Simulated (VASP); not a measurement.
Here is a VASP 6.6.1 calculation.

INCAR

```
ALGO = Normal
EDIFF = 1E-6
ENCUT = 500
GGA_COMPAT = False
ISIF = 2
ISMEAR = 0
LASPH = True
LCHARG = False
LMAXMIX = 6
LREAL = False
LWAVE = False
NBANDS = 15
NELM = 200
PREC = Accurate
SIGMA = 0.05
```

The input KPOINTS:

```
k-points
0
Gamma
  10 10 10
```

File POSCAR:

```
LaP
1.0
    0.0000000000      3.3137789163      3.3137789163
    3.3137789163      0.0000000000      3.3137789163
    3.3137789163      3.3137789163      0.0000000000
La P
1 1
Direct
    0.0000000000      0.0000000000      0.0000000000
    0.2500000000      0.2500000000      0.2500000000
```

Potentials or basis: VASP PAW LDA potentials, release 64 (La, P).

The run is started by

```bash
$ cat potpaw_LDA.64/La/POTCAR potpaw_LDA.64/P/POTCAR > POTCAR
$ mpirun -np 1 vasp_std > vasp.out
```

Problem. Predict the band gap on the k mesh.

Solution. 1.39 eV.

Problem. Predict the pressure.

Solution. -2.8 GPa.

Caveat: spin-orbit coupling is left out, which moves the levels of the heavy elements. A k mesh can miss the band edges.

Time and hardware: the LDA single point behind this (2 atoms in its input) took 76 s (wall time) on one MPI rank of Intel Xeon 8481C. The host was shared with other jobs, which can slow a run.
